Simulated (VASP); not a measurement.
Set up this calculation in VASP 6.6.1, as the native input.

| Property | Result |
| --- | --- |
| Task | relaxation of cell and atoms |
| Functional | PBEsol |
| Potentials or basis | VASP PAW PBE potentials, release 64 (C) |
| Cutoff | 600 eV |
| k mesh | 14 × 14 × 8 |
| Occupations | gaussian, width 0.01 eV |
| Spin | no spin polarisation |
| Dipole correction | no |
| Further INCAR settings | ALGO = Normal; EDIFF = 1e-06; IBRION = 2; EDIFFG = -0.001; NSW = 80; ISIF = 3 |

The structure of C lies in POSCAR:

```
C
1.0
    2.1294220559     -1.2294315721     -0.0088643694
    2.1294220559      1.2294315721     -0.0088643694
   -1.3950281292      0.0000000000      3.6324023122
C
2
Direct
    0.8333473173      0.8333473173      0.0000404597
    0.1666526827      0.1666526827      0.9999595403
```

One way to write it, as run:

INCAR

```
SYSTEM = C
ALGO = Normal
EDIFF = 1E-6
EDIFFG = -0.001
ENCUT = 600
GGA = PS
IBRION = 2
ISIF = 3
ISMEAR = 0
LASPH = .True.
LCHARG = .False.
LREAL = .False.
LWAVE = .False.
NELM = 100
NSW = 80
PREC = Accurate
SIGMA = 0.01
```

KPOINTS

```
k-points
0
Gamma
  14 14 8
  0 0 0
```

Potentials or basis: VASP PAW PBE potentials, release 64 (C).

Command:

```console
$ cat potpaw_PBE.64/C/POTCAR > POTCAR
$ mpirun -np 1 vasp_std > vasp.out
```

Results of the run:

```
Relaxed volume                        : 9.27 Å³/atom
Relaxed cell                          : a = 2.460 Å, b = 2.460 Å, c = 3.810 Å, α = 108.78°, β = 108.78°, γ = 60.00°
Space group after relaxing (to 0.1 Å) : R-3m (No. 166)
Energy gained by relaxing             : 0.2 meV/atom
Ionic steps                           : 50
Pressure after relaxing               : 0.0 GPa
```

Caveat: this functional lacks dispersion, which binds layers or chains, so the pressure and a relaxed spacing across them are unreliable; the PAW data sets were made with another functional, which shifts forces and pressure a little.

Run time: 10 min on 1 thread of Intel(R) Xeon(R) Platinum 8259CL CPU @ 2.50GHz (Skylake/Cascade Lake), on a shared host, peak memory 0.18 GiB.
